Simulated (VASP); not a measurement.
Write the native input for VASP 6.6.1 that does the following.

* Task: single point
* Functional: PBE
* Dispersion: D3(BJ)
* Potentials or basis: VASP PAW PBE potentials, release 64 (Si, Ge_d, H)
* Cutoff: 410 eV
* k mesh: 9 × 9 × 1
* Occupations: gaussian, width 0.1 eV
* Spin: collinear spin, ferromagnetic start
* Starting moments: [0.0, 0.0, 1.0] μB
* Dipole correction: yes
* Further INCAR settings: ALGO = Normal; EDIFF = 1e-06; NBANDS = 20; NELMDL = -8

The structure of SiGeH lies in POSCAR:

```
SiGeH
1.0
    3.9206508983      0.0000000000      0.0000000000
   -1.9603254491      3.3953832773      0.0000000000
    0.0000000000      0.0000000000     16.0880098198
Si Ge H
1 1 1
Direct
    0.3333333333      0.6666666667      0.2851819381
    0.6666666667      0.3333333333      0.2486323694
    0.6666666667      0.8333333334      0.3560806832
```

One way to write it, as run:

INCAR

```
PREC     = Accurate       # precision mode
ENCUT    = 410            # plane-wave cutoff, eV
EDIFF    = 1E-6           # SCF threshold, eV
ISMEAR   = 0              # smearing method
SIGMA    = 0.1            # smearing width, eV
LREAL    = F              # projectors in reciprocal space
LASPH    = T              # aspherical terms in the spheres
NELM     = 200            # most SCF steps
ALGO     = Normal         # electronic algorithm
ISIF     = 2              # what is computed and relaxed
LWAVE    = F              # write WAVECAR
LCHARG   = F              # write CHGCAR
ISPIN    = 2              # spin polarisation
MAGMOM   = 0 0 1          # initial moments
LORBIT   = 11             # projections on sites
LDIPOL   = T            
IDIPOL   = 3            
DIPOL    = 0.5 0.5 0.297
GGA      = PE             # functional
IVDW     = 12             # dispersion correction
NBANDS   = 20             # bands
GGA_COMPAT= F            
NELMDL   = -8
```

KPOINTS

```
regular mesh
0
Gamma
  9 9 1
```

Potentials or basis: VASP PAW PBE potentials, release 64 (Si, Ge_d, H).

Command:

```console
$ cat potpaw_PBE.64/Si/POTCAR potpaw_PBE.64/Ge_d/POTCAR potpaw_PBE.64/H/POTCAR > POTCAR
$ mpirun -np 1 vasp_std > vasp.out
```

Results of the run:

```json
{"Largest force": "1.466 eV/Å", "Net moment": "0.00 μB per cell", "Valence electrons inside the program's atomic spheres": "Si 1.67; Ge 12.42; H 0.52", "Dispersion energy per atom": "-0.117 eV"}
```

Run time: 5.2 min on 1 thread of Intel Xeon 6975P-C, with other jobs on the host, peak memory 0.41 GiB.
